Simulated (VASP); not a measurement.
# BAs (F-43m) in VASP: notebook

Runs on BAs. Level: r2SCAN. Tasks: single point, relaxation of cell and atoms.

All numbers are computed with VASP 6.6.1; they aren't measurements. Logs are shortened: lines on timing, memory, paths and dates and some standing lists are left out, and cuts for length are marked.

## 1. The cell of the first run

It takes space group F-43m (No. 216, cubic). The conventional cell has a = 4.783 Å, b = 4.783 Å, c = 4.783 Å, α = 90.00°, β = 90.00°, γ = 90.00°. Within 2.7 Å of B (site symmetry -43m) lie 4 As at 2.07 Å. As (site symmetry -43m) has 4 B at 2.07 Å within 2.7 Å.

## 2. Single point, r2SCAN

POSCAR reads:

```
BAs
1.0
    0.0000000000      2.3912600649      2.3912600649
    2.3912600649      0.0000000000      2.3912600649
    2.3912600649      2.3912600649      0.0000000000
B As
1 1
Direct
    0.0000000000      0.0000000000      0.0000000000
    0.2500000000      0.2500000000      0.2500000000
```

INCAR.step1 reads:

```
SYSTEM = BAs
ALGO = Normal
EDIFF = 1E-5
ENCUT = 550
GGA = PE
GGA_COMPAT = .False.
ISMEAR = 0
LASPH = .True.
LCHARG = .False.
LREAL = .False.
LWAVE = .True.
NBANDS = 11
NELM = 120
PREC = Accurate
SIGMA = 0.02
```

INCAR.step2 reads:

```
SYSTEM = BAs
ALGO = Normal
EDIFF = 1E-6
ENCUT = 550
GGA_COMPAT = .False.
ISIF = 2
ISMEAR = 0
ISTART = 1
LASPH = .True.
LCHARG = .True.
LELF = .True.
LMIXTAU = .True.
LREAL = .False.
LVHAR = .True.
LWAVE = .False.
METAGGA = R2SCAN
NBANDS = 11
NELM = 120
PREC = Accurate
SIGMA = 0.02
```

KPOINTS reads:

```
k-points
0
Gamma
  10 10 10
  0 0 0
```

Potentials or basis: VASP PAW PBE potentials, release 64 (B, As).

Started as:

```bash
> cat potpaw_PBE.64/B/POTCAR potpaw_PBE.64/As/POTCAR > POTCAR
> cp INCAR.step1 INCAR
> mpirun -np 1 vasp_std > vasp.out
> cp INCAR.step2 INCAR
> mpirun -np 1 vasp_std > vasp.out
```

OUTCAR:

```text
SYSTEM = BAs
   EDIFF = 1E-6
   ENCUT = 550
   ISIF = 2
   ISMEAR = 0
   ISTART = 1
   LASPH = .True.
   LREAL = .False.
   METAGGA = R2SCAN
   NELM = 120
   PREC = Accurate

 ion  position               nearest neighbor table
   1  0.000  0.000  0.000-   2 2.07   2 2.07   2 2.07   2 2.07
   2  0.250  0.250  0.250-   1 2.07   1 2.07   1 2.07   1 2.07

  LATTYP: Found a face centered cubic cell.
 ALAT       =     4.7825201298

  Lattice vectors:

 A1 = (   0.0000000000,   2.3912600649,   2.3912600649)
 A2 = (   2.3912600649,   0.0000000000,   2.3912600649)
 A3 = (   2.3912600649,   2.3912600649,   0.0000000000)

Analysis of symmetry for initial positions (statically):
=====================================================================
 Subroutine PRICEL returns:
 Original cell was already a primitive cell.

 Routine SETGRP: Setting up the symmetry group for a
 face centered cubic supercell.

 Subroutine GETGRP returns: Found 24 space group operations
 (whereof 24 operations were pure point group operations)
 out of a pool of 48 trial point group operations.

The static configuration has the point symmetry T_d .

Analysis of symmetry for dynamics (positions and initial velocities):
=====================================================================
 Subroutine PRICEL returns:
 Original cell was already a primitive cell.

 Routine SETGRP: Setting up the symmetry group for a
 face centered cubic supercell.

 Subroutine GETGRP returns: Found 24 space group operations
 (whereof 24 operations were pure point group operations)
 out of a pool of 48 trial point group operations.

The dynamic configuration has the point symmetry T_d .

 Subroutine INISYM returns: Found 24 space group operations
 (whereof 24 operations are pure point group operations),
 and found     1 'primitive' translations

----------------------------------------------------------------------------------------

                                     Primitive cell

  volume of cell :      27.3470

  direct lattice vectors                    reciprocal lattice vectors
     0.000000000  2.391260065  2.391260065    -0.209094781  0.209094781  0.209094781
     2.391260065  0.000000000  2.391260065     0.209094781 -0.209094781  0.209094781
     2.391260065  2.391260065  0.000000000     0.209094781  0.209094781 -0.209094781

  length of vectors
     3.381752415  3.381752415  3.381752415     0.362162785  0.362162785  0.362162785

  position of ions in fractional coordinates (direct lattice)
     0.000000000  0.000000000  0.000000000
     0.250000000  0.250000000  0.250000000

  ion indices of the primitive-cell ions
   primitive index   ion index
                 1           1
                 2           2

----------------------------------------------------------------------------------------

 KPOINTS: k-points

Automatic generation of k-mesh.
 Grid dimensions read from file:
 generate k-points for:   10   10   10

 Generating k-lattice:

  Cartesian coordinates                     Fractional coordinates (reciprocal lattice)
    -0.020909478  0.020909478  0.020909478     0.100000000  0.000000000  0.000000000
     0.020909478 -0.020909478  0.020909478     0.000000000  0.100000000  0.000000000
     0.020909478  0.020909478 -0.020909478     0.000000000  0.000000000  0.100000000

  Length of vectors
     0.036216278  0.036216278  0.036216278

  Shift w.r.t. Gamma in fractional coordinates (k-lattice)
     0.000000000  0.000000000  0.000000000

 Subroutine IBZKPT returns following result:
 ===========================================

 Found     47 irreducible k-points:

 Following reciprocal coordinates:
            Coordinates               Weight
  0.000000  0.000000  0.000000      1.000000
  0.100000  0.000000  0.000000      8.000000
  0.200000  0.000000  0.000000      8.000000
  0.300000  0.000000  0.000000      8.000000
  0.400000  0.000000  0.000000      8.000000
  0.500000  0.000000  0.000000      4.000000
[... 16 lines left out ...]
  0.300000  0.300000  0.000000      6.000000
  0.400000  0.300000  0.000000     24.000000
 [... further k-points ...]
   k-points           NKPTS =     47   k-points in BZ     NKDIM =     47   number of bands    NBANDS=     11
   number of dos      NEDOS =    301   number of ions     NIONS =      2
   total plane-waves  NPLWV =  21952
   dimension x,y,z NGX =    28 NGY =   28 NGZ =   28
   dimension x,y,z NGXF=    56 NGYF=   56 NGZF=   56
   ions per type =               1   1
   NGX,Y,Z   is equivalent  to a cutoff of  13.76, 13.76, 13.76 a.u.
   NGXF,Y,Z  is equivalent  to a cutoff of  27.53, 27.53, 27.53 a.u.
 SYSTEM =  BAs
   PREC   = accura    normal or accurate (medium, high low for compatibility)
   ISTART =      1    job   : 0-new  1-cont  2-samecut
   ICHARG =      0    charge: 1-file 2-atom 10-const
   ISPIN  =      1    spin polarized calculation?
   LNONCOLLINEAR =      F non collinear calculations
   LSORBIT =      F    spin-orbit coupling
   LASPH  =      T    aspherical Exc in radial PAW
   ENCUT  =  550.0 eV  40.42 Ry    6.36 a.u.   6.47  6.47  6.47*2*pi/ulx,y,z
   NELM   =    120;   NELMIN=  2; NELMDL=  0     # of ELM steps
   EDIFF  = 0.1E-05   stopping-criterion for ELM
   LREAL  =      F    real-space projection
   EDIFFG = 0.1E-04   stopping-criterion for IOM
   NSW    =      0    number of steps for IOM
   IBRION =     -1    ionic relax: 0-MD 1-quasi-New 2-CG
   NFREE  =      0    steps in history (QN), initial steepest desc. (CG)
   ISIF   =      2    stress and relaxation
   ISYM   =      2    0-nonsym 1-usesym 2-fastsym
   POTIM  = 0.5000    time-step for ionic-motion
   TEBEG  =    0.0;   TEEND  =   0.0 temperature during run
   PSTRESS=    0.0 pullay stress
   NELECT =       8.0000    total number of electrons
   NUPDOWN=      -1.0000    fix difference up-down
   EMIN   =  10.00;   EMAX   =-10.00  energy-range for DOS
   EFERMI =   0.00;   METHOD = LEGACY
   ISMEAR =     0;   SIGMA  =   0.02  broadening in eV -4-tet -1-fermi 0-gaus
   EFERMI_NEDOS =   21; number of points for ismear=-14 and -15
   IALGO  =     38    algorithm
   IMIX   =      4    mixing-type and parameters
     AMIX     =   0.40;   BMIX     =  1.00
     AMIX_MAG =   1.60;   BMIX_MAG =  1.00
  volume/ion in A,a.u.               =      13.67        92.27
  Fermi-wavevector in a.u.,A,eV,Ry     =   1.086763  2.053684 16.069201  1.181053
  Thomas-Fermi vector in A             =   2.222907
   LORBIT       =      0    0 simple, 1 ext, 2 COOP (PROOUT), +10 PAW based schemes
   METAGGA = R2SCAN    functional components
   LHFCALC =     F    Hartree Fock is set to
   AEXX    =    0.0000 exact exchange contribution
   IVDW    =     0    specifies the selected vdW correction
   LEPSILON=     F    determine dielectric tensor
   LRPA    =     F    only Hartree local field effects (RPA)
 non-spin polarized calculation
 Gauss-broadening in eV      SIGMA  =   0.02
  energy-cutoff  :      550.00
  volume of cell :       27.35
 maximum number of plane-waves:       821
 NGX is ok and might be reduce to    28

 number of electron       8.0000000 magnetization

 Free energy of the ion-electron system (eV)
  ---------------------------------------------------
  ext. energy  EPLUGINS =         0.00000000
  ---------------------------------------------------
  free energy    TOTEN  =       -22.25665184 eV

  energy without entropy =      -22.25665184  energy(sigma->0) =      -22.25665184

 E-fermi :   6.0937     XC(G=0): -11.1176

 val. band max:        5.9847842410   @ k =   0.0000   0.0000   0.0000
 cond. band min:       7.3588810811   @ k =   0.4000   0.4000   0.0000
 fundamental gap:      1.3740968401
 Fermi energy:         6.0937053822

 k-point     1 :       0.0000    0.0000    0.0000
  band No.  band energies     occupation
      1     -10.1404      2.00000
      2       5.9848      2.00000
      3       5.9848      2.00000
      4       5.9848      2.00000
      5       9.4263      0.00000
      6       9.4263      0.00000
      7       9.4263      0.00000
      8      11.0910      0.00000
      9      16.3448      0.00000
     10      19.4118      0.00000
     11      19.4119      0.00000

 k-point     2 :       0.1000    0.0000    0.0000
  band No.  band energies     occupation
      1      -9.9684      2.00000
      2       4.5173      2.00000
      3       5.6643      2.00000
      4       5.6643      2.00000
      5       9.6532      0.00000
      6       9.8490      0.00000
      7       9.8490      0.00000
      8      11.9748      0.00000
      9      16.9973      0.00000
     10      18.3978      0.00000
     11      18.3978      0.00000

 k-point     3 :       0.2000    0.0000    0.0000
  band No.  band energies     occupation
      1      -9.4611      2.00000
      2       2.0376      2.00000
      3       5.0548      2.00000
      4       5.0548      2.00000
      5       9.4686      0.00000
      6      10.6126      0.00000
      7      10.6126      0.00000
      8      13.7163      0.00000
      9      17.6741      0.00000
     10      17.6741      0.00000
     11      17.9937      0.00000

 k-point     4 :       0.3000    0.0000    0.0000
  band No.  band energies     occupation
      1      -8.6564      2.00000
      2      -0.3628      2.00000
      3       4.5161      2.00000
      4       4.5161      2.00000
      5       9.1935      0.00000
      6      11.0442      0.00000
      7      11.0442      0.00000
      8      15.1032      0.00000
      9      18.0848      0.00000
     10      18.1612      0.00000
     11      18.1612      0.00000
[... 239 lines left out ...]
 k-point    22 :      -0.2000    0.2000    0.0000
  band No.  band energies     occupation
      1      -8.3795      2.00000
      2       0.2270      2.00000
      3       1.7264      2.00000
      4       4.6114      2.00000
      5      10.2312      0.00000
      6      11.3828      0.00000
      7      12.3760      0.00000
      8      13.5260      0.00000
      9      16.3559      0.00000
     10      19.3862      0.00000
     11      21.0586      0.00000

 k-point    23 :       0.3000    0.3000    0.0000
  band No.  band energies     occupation
      1      -8.1297      2.00000
      2       0.4810      2.00000
      3       2.6250      2.00000
      4       2.6250      2.00000
      5       7.5748      0.00000
      6       9.9708      0.00000
      7      14.9522      0.00000
      8      14.9522      0.00000
      9      17.7534      0.00000
     10      21.6743      0.00000
     11      21.9627      0.00000

 k-point    24 :       0.4000    0.3000    0.0000
  band No.  band energies     occupation
      1      -7.3623      2.00000
      2      -0.8355      2.00000
      3       1.8156      2.00000
      4       2.3128      2.00000
      5       7.8930      0.00000
      6       9.6938      0.00000
      7      15.3754      0.00000
      8      15.6068      0.00000
      9      18.9076      0.00000
     10      22.5459      0.00000
     11      22.7139      0.00000

 [... further k-points ...]
[... 5 lines left out ...]
  --------------------------------------------------------------------------------------
  -------------------------------------------------------------------------------------
  Total        0.0615813      0.0615813      0.0615813      0.0000000      0.0000000      0.0000000
  in kB        3.6078553      3.6078553      3.6078553      0.0000000      0.0000000      0.0000000
  external PRESSURE =       3.6078553 kB  Pullay stress =       0.0000000 kB

 VOLUME and BASIS-vectors are now :
 -----------------------------------------------------------------------------
  energy-cutoff  :      550.00
  volume of cell :       27.35
      direct lattice vectors                 reciprocal lattice vectors
     0.000000000  2.391260065  2.391260065    -0.209094781  0.209094781  0.209094781
     2.391260065  0.000000000  2.391260065     0.209094781 -0.209094781  0.209094781
     2.391260065  2.391260065  0.000000000     0.209094781  0.209094781 -0.209094781

 POSITION                                       TOTAL-FORCE (eV/Angst)
 -----------------------------------------------------------------------------------
      0.00000      0.00000      0.00000        -0.000000     -0.000000     -0.000000
      1.19563      1.19563      1.19563         0.000000      0.000000      0.000000
 -----------------------------------------------------------------------------------
    total drift:                               -0.000000     -0.000000     -0.000000

  FREE ENERGIE OF THE ION-ELECTRON SYSTEM (eV)
  ---------------------------------------------------
  free  energy   TOTEN  =       -22.2566518396 eV

  energy  without entropy=      -22.2566518396  energy(sigma->0) =      -22.25665184
```

Run time: 53 s. Hardware: 1 thread of Intel Xeon 8481C, shared host; peak memory 0.17 GiB.

Results:

```yaml
Free_energy: -22.2567 eV
Pressure: 0.4 GPa
Band_gap_on_the_k_mesh: 1.37 eV (least direct gap 3.44 eV)
```

Caveat: the PAW data sets were made with another functional, which shifts forces and pressure a little.

## 3. Relaxation of cell and atoms, r2SCAN

This run uses another cell than the first one, of 13.63 Å³/atom.

POSCAR reads:

```
BAs
1.0
    0.0000000000      2.3885000000      2.3885000000
    2.3885000000      0.0000000000      2.3885000000
    2.3885000000      2.3885000000      0.0000000000
B As
1 1
Direct
    0.0000000000      0.0000000000      0.0000000000
    0.2500000000      0.2500000000      0.2500000000
```

INCAR.step1 reads:

```
SYSTEM = BAs
PREC = Accurate ; ENCUT = 550
ISMEAR = 0 ; SIGMA = 0.02
LREAL = .FALSE. ; LASPH = .TRUE.
NELM = 120 ; GGA = PE
ALGO = Normal ; EDIFF = 1E-5
LWAVE = .TRUE. ; LCHARG = .FALSE.
GGA_COMPAT = .FALSE. ; IBRION = 2
ISIF = 3 ; EDIFFG = -0.005
NELMIN = 4 ; NSW = 100
```

INCAR.step2 reads:

```
SYSTEM = BAs
PREC = Accurate ; ENCUT = 550
EDIFF = 1E-7 ; ISMEAR = 0
SIGMA = 0.02 ; LREAL = .FALSE.
LASPH = .TRUE. ; NELM = 120
ALGO = Normal ; ISIF = 3
LWAVE = .FALSE. ; LCHARG = .FALSE.
METAGGA = R2SCAN ; LMIXTAU = .TRUE.
IBRION = 2 ; NSW = 100
EDIFFG = -0.002 ; ISTART = 1
GGA_COMPAT = .FALSE. ; NELMIN = 4
```

KPOINTS reads:

```
regular mesh
0
G
  10 10 10
  0 0 0
```

Potentials or basis: VASP PAW PBE potentials, release 64 (B, As).

Started as:

```bash
> cat potpaw_PBE.64/B/POTCAR potpaw_PBE.64/As/POTCAR > POTCAR
> cp INCAR.step1 INCAR
> mpirun -np 1 vasp_std > vasp.out
> cp INCAR.step2 INCAR
> mpirun -np 1 vasp_std > vasp.out
```

Wall time 2.3 min (1 thread of Intel Xeon 8481C, shared host); peak memory 0.18 GiB.

Results (log left out):

- Free energy: -22.2567 eV
- Relaxed volume: 13.71 Å³/atom
- Relaxed cell: a = 3.384 Å, b = 3.384 Å, c = 3.384 Å, α = 60.00°, β = 60.00°, γ = 60.00°
- Space group after relaxing (to 0.1 Å): F-43m (No. 216)
- Energy gained by relaxing: 0.2 meV/atom
- Ionic steps: 3
- Pressure after relaxing: 0.0 GPa
- Band gap on the k mesh: 1.38 eV (least direct gap 3.44 eV)

The path:
| step | energy change (eV) | largest force (eV/Å) | pressure (GPa) | volume (Å³) |
| --- | --- | --- | --- | --- |
| 1 | 0.0000 | 0.0000 | 0.86 | 27.25 |
| 2 | -0.0002 | 0.0000 | -0.65 | 27.54 |
| 3 | -0.0004 | 0.0000 | 0.01 | 27.41 |

Final structure:
```yaml
crystal:
  lattice:
    - [0.00000, 2.39320, 2.39320]
    - [2.39320, 0.00000, 2.39320]
    - [2.39320, 2.39320, 0.00000]
  atoms:
    - { symbol: B, position: [0.00000, 0.00000, 0.00000] }
    - { symbol: As, position: [0.25000, 0.25000, 0.25000] }
```

Levels at points of the mesh, in eV from the valence-band top:
| k point | band 1 | band 2 | band 3 | band 4 | band 5 | band 6 | band 7 | band 8 |
| --- | --- | --- | --- | --- | --- | --- | --- | --- |
| (0.00, 0.00, 0.00) | -16.10 | 0.00 | 0.00 | 0.00 | 3.44 | 3.44 | 3.44 | 5.07 |
| (0.50, 0.00, 0.00) | -13.10 | -9.20 | -1.93 | -1.93 | 2.94 | 5.05 | 5.05 | 9.56 |
| (0.50, 0.50, 0.00) | -11.67 | -9.03 | -4.28 | -4.28 | 1.62 | 1.70 | 12.10 | 12.10 |

Caveat: the PAW data sets were made with another functional, which shifts forces and pressure a little. A k mesh can miss the band edges.

(Part 1 of 2 ends here.)
